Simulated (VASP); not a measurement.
Input of a VASP 6.6.1 run:

Contents of INCAR:

```
SYSTEM = Hf
ALGO = Normal ; EDIFF = 1E-6
ENCUT = 500 ; GGA_COMPAT = .False.
ISIF = 2 ; ISMEAR = 1
LASPH = .True. ; LCHARG = .False.
LREAL = .False. ; LWAVE = .False.
NBANDS = 11 ; NELM = 120
PREC = Accurate ; SIGMA = 0.1
```

KPOINTS

```
k-points
0
Gamma
  11 11 11
  0 0 0
```

The input POSCAR:

```
Hf
1.0
   -1.5265120000      1.5265120000      3.0340320000
    1.5265120000     -1.5265120000      3.0340320000
    1.5265120000      1.5265120000     -3.0340320000
Hf
1
Direct
    0.0000000000      0.0000000000      0.0000000000
```

Potentials or basis: VASP PAW LDA potentials, release 64 (Hf_pv).

Run with:

```sh
$ cat potpaw_LDA.64/Hf_pv/POTCAR > POTCAR
$ mpirun -np 1 vasp_std > vasp.out
```

**Question.** Estimate the pressure.

**Answer.** -20.3 GPa.

**Question.** What does it give for the band gap on the k mesh?

**Answer.** Zero (bands 5 and 6 overlap by 1.36 eV).

Stress tensor (GPa, compression positive):
```
-17.28   0.00   0.00
  0.00 -17.28   0.00
  0.00   0.00 -26.22
```

Caveat: the stress differs along the axes, from -26 to -17 GPa; spin-orbit coupling is left out, which moves the levels of the heavy elements.

The LDA single point behind this took 31 s of wall time on one MPI rank of Intel Xeon 8481C. The host was shared, so the time is rough.
